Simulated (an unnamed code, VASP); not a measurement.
One calculation of LiGeN, two programs

```
CELL_PARAMETERS angstrom
3.01603 0.00035 -0.00074
-1.50772 2.61199 0.00222
-0.00469 0.01350 18.84808
ATOMIC_POSITIONS crystal
Li 0.66446 0.33050 0.37090
Li 0.66494 0.33040 0.87089
Li 0.33475 0.66788 0.12091
Li 0.33166 0.66608 0.62086
Ge 0.00060 0.00032 0.24927
Ge 0.00109 0.00289 0.74928
Ge 0.99912 0.00011 0.49927
Ge 0.00130 0.00018 0.99929
N 0.33408 0.66664 0.30215
N 0.33445 0.66927 0.80216
N 0.66794 0.33294 0.05216
N 0.66560 0.33279 0.55213
```

Change from the starting cell: cell x2, atoms moved at random (sigma 0.15 Å) and cell strained at random (1.5 %), then relaxed without symmetry.

Alike in both runs: functional PBE; k mesh 6 × 6 × 1; occupations gaussian, width 0.1 eV; no spin polarisation.

The unnamed code relaxed the structure, and its values are those at the end. VASP's run is a single point on that final structure, the one shown.

```csv
,VASP,unnamed code
version,VASP 6.6.1,unnamed code
potentials or method,"VASP PAW PBE potentials, release 64 (Li_sv, Ge_d, N), cutoff 520 eV","scalar-relativistic, plane waves, PAW"
valence electrons in the cell,88,88
```

The unnamed code gave:

| Item | Value |
| --- | --- |
| gap on the k mesh at the Fermi level (eV) | 1.46 |
| least direct gap on the mesh (eV) | 2.44 |
| rms of the force components (eV/Å) | 0.006 |

Q: What did VASP give for the same quantities?

A: gap on the k mesh at the Fermi level (eV): 1.46; least direct gap on the mesh (eV): 2.43; rms of the force components (eV/Å): 0.012.

The functional is the same, so the differences come from potentials, cutoffs and numerics.

Noted on VASP's run: the cutoff is short for stress, so the pressure is rough.

Cost of the runs:

- unnamed code: 125 s of wall time on 1 thread of an Arm Neoverse V1, started by `dft run input.yaml --threads 1 --pin off --max-ram 2560MiB --backend cpu --events-out ev --progress --plain --runs-dir out`.

Each time is that of a single run on a shared host, so it is rough. The unnamed code's time covers its whole relaxation, of 7 steps. The unnamed code was a development build.
